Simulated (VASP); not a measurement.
A run of VASP 6.6.1 is set up as follows.

Contents of INCAR:

```
SYSTEM = Ta2Si
  PREC = Accurate
  ENCUT = 520
  EDIFF = 1E-6
  ISMEAR = 1
  SIGMA = 0.5
  LREAL = .FALSE.
  LASPH = .TRUE.
  NELM = 100
  ALGO = Fast
  ISIF = 2
  LWAVE = .FALSE.
  LCHARG = .TRUE.
  GGA = PS
  LELF = .TRUE.
  LVHAR = .TRUE.
  NBANDS = 35
```

The input KPOINTS:

```
regular mesh
0
G
  10 10 10
  0 0 0
```

Contents of POSCAR:

```
Ta2Si
1.0
   -3.0877629443      3.0877629443      2.5236412193
    3.0877629443     -3.0877629443      2.5236412193
    3.0877629443      3.0877629443     -2.5236412193
Ta Si
4 2
Direct
    0.6635932100      0.8364067900      0.5000000000
    0.8364067900      0.3364067900      0.1728135800
    0.3364067900      0.1635932100      0.5000000000
    0.1635932100      0.6635932100      0.8271864200
    0.2500000000      0.2500000000      0.0000000000
    0.7500000000      0.7500000000      0.0000000000
```

Potentials or basis: VASP PAW PBE potentials, release 64 (Ta_pv, Si).

Run with:

```sh
$ cat potpaw_PBE.64/Ta_pv/POTCAR potpaw_PBE.64/Si/POTCAR > POTCAR
$ mpirun -np 1 vasp_std > vasp.out
```

(1) What does it give for the pressure?

(2) Estimate the band gap on the k mesh.

(3) What does it give for the largest force?

## Answers

(1) -2.8 GPa.

(2) zero (bands 26 and 27 overlap by 0.78 eV).

(3) 0.095 eV/Å.

Caveat: the PAW data sets were made with another functional, which shifts forces and pressure a little; spin-orbit coupling is left out, which moves the levels of the heavy elements.

Run time: the PBEsol single point behind this (6 atoms in its input) took 7.5 min on one MPI rank of Intel Xeon 6975P-C (Granite Rapids). The host was shared with other jobs.
